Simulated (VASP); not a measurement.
GePt, 8 atoms in the cell. It takes space group Pnma (No. 62, orthorhombic). The conventional cell has a = 5.732 Å, b = 3.701 Å, c = 6.088 Å, α = 90.00°, β = 90.00°, γ = 90.00°. Within 3.3 Å of Ge (site symmetry m) lie 6 Pt at 2.50 to 2.63 Å and 2 Ge at 3.10 Å. Pt (site symmetry m) has 6 Ge at 2.50 to 2.63 Å and 4 Pt at 2.94 to 3.01 Å within 3.3 Å. 

- Program: VASP 6.6.1
- Task: single point
- Functional: PBE
- Potentials or basis: VASP PAW PBE potentials, release 64 (Ge_d, Pt)
- Cutoff: 500 eV
- k mesh: 4 × 6 × 4
- Occupations: gaussian, width 0.1 eV
- Spin: no spin polarisation
- Dipole correction: no
- Further INCAR settings: ALGO = Normal; EDIFF = 1e-06; NBANDS = 58

Potentials or basis: VASP PAW PBE potentials, release 64 (Ge_d, Pt).

The run is started by

```bash
$ cat potpaw_PBE.64/Ge_d/POTCAR potpaw_PBE.64/Pt/POTCAR > POTCAR
$ mpirun -np 1 vasp_std > vasp.out
```

Hardware: 1 thread of Intel Xeon 8259CL, on a shared host.

Problem. Estimate the wall time of this run.

Solution. Run time: 11 min on 1 thread of Intel Xeon 8259CL (shared host), peak memory 0.35 GiB. Counts: scf iterations 13, k points 36.
